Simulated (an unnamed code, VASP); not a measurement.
**Two plane-wave programs on Te2Mo**

File INCAR:

```
SYSTEM = Te2Mo
PREC = Accurate
ENCUT = 520
EDIFF = 1E-7
ISMEAR = 0
SIGMA = 0.05
LREAL = .FALSE.
LASPH = .TRUE.
NELM = 100
ALGO = Normal
ISIF = 2
LWAVE = .FALSE.
LCHARG = .FALSE.
LDIPOL = .TRUE.
IDIPOL = 3
DIPOL = 0.5 0.5 0.402
GGA = PE
IVDW = 12
NBANDS = 35
```

Contents of KPOINTS:

```
regular mesh
0
G
  9 9 1
  0 0 0
```

File POSCAR:

```
Te2Mo
1.0
    3.5038817003      0.0000000000      0.0000000000
   -1.7519408501      3.0344505643      0.0000000000
    0.0000000000      0.0000000000     24.7677199090
Te Mo
4 2
Direct
    0.3333333333      0.6666666667      0.1816881011
    0.3333333333      0.6666666667      0.3284056823
    1.0000000000      1.0000000000      0.4749674172
    1.0000000000      1.0000000000      0.6216849983
    0.6666666667      0.3333333333      0.2550468917
    0.6666666667      1.3333333333      0.5483262077
```

Input for the unnamed code:

```yaml
crystal:
  lattice:
    - [3.5038817003, 0.0, 0.0]
    - [-1.7519408501, 3.0344505643, 0.0]
    - [0.0, 0.0, 24.767719909]
  atoms:
    - { symbol: Te, position: [0.3333333333, 0.6666666667, 0.1816881011] }
    - { symbol: Mo, position: [0.6666666667, 0.3333333333, 0.2550468917] }
    - { symbol: Te, position: [0.3333333333, 0.6666666667, 0.3284056823] }
    - { symbol: Te, position: [1.0, 1.0, 0.4749674172] }
    - { symbol: Mo, position: [0.6666666667, 1.3333333333, 0.5483262077] }
    - { symbol: Te, position: [1.0, 1.0, 0.6216849983] }
basis:
  ecutwfc: 420
kpoints:
  mp_grid: { grid: [9, 9, 1] }
hamiltonian:
  xc: pbe
  pseudopotentials: { kind: paw, paw: { folder: soft_1 } }
  dispersion: d3bj
scf:
  occupations: { method: gaussian, width: 0.05 }
output:
  forces: true
  eigenvalues: true
efield:
  axis: 3
  dipole_correction: true
  ramp_width: 0.04
```

Alike in both runs: task single point; functional PBE; dispersion D3(BJ); k mesh 9 × 9 × 1; occupations gaussian, width 0.05 eV; no spin polarisation.

```csv
,VASP,unnamed code
version,VASP 6.6.1,unnamed code
potentials or method,"VASP PAW PBE potentials, release 64 (Te, Mo_sv)","scalar-relativistic, plane waves, PAW"
plane-wave cutoff (eV),520,420
valence electrons in the cell,52,92
```

VASP gave:

| Quantity | Value |
| --- | --- |
| gap on the k mesh at the Fermi level (eV) | 1.14 |
| least direct gap on the mesh (eV) | 1.17 |
| rms of the force components (eV/Å) | 0.022 |

Question: Which values does the unnamed code return?

Answer: gap on the k mesh at the Fermi level (eV): 1.13; least direct gap on the mesh (eV): 1.17; rms of the force components (eV/Å): 0.018.

VASP's potentials hold 52 valence electrons a cell and the unnamed code's 92, so a difference there can come from the potentials and not from the codes.

Spin-orbit coupling is off throughout.

How long it took:

- unnamed code: 10 s of wall time on 1 thread of an Intel Xeon 6975P-C (Granite Rapids), started by `dft run input.yaml --threads 1 --pin off --max-ram 3072MiB --backend cpu --events-out ev --progress --plain --runs-dir out`.

Each run was timed once on a shared host, so it is rough. A run may also have computed things that aren't shown. The unnamed code was a development build. These times show the scale of the cost.
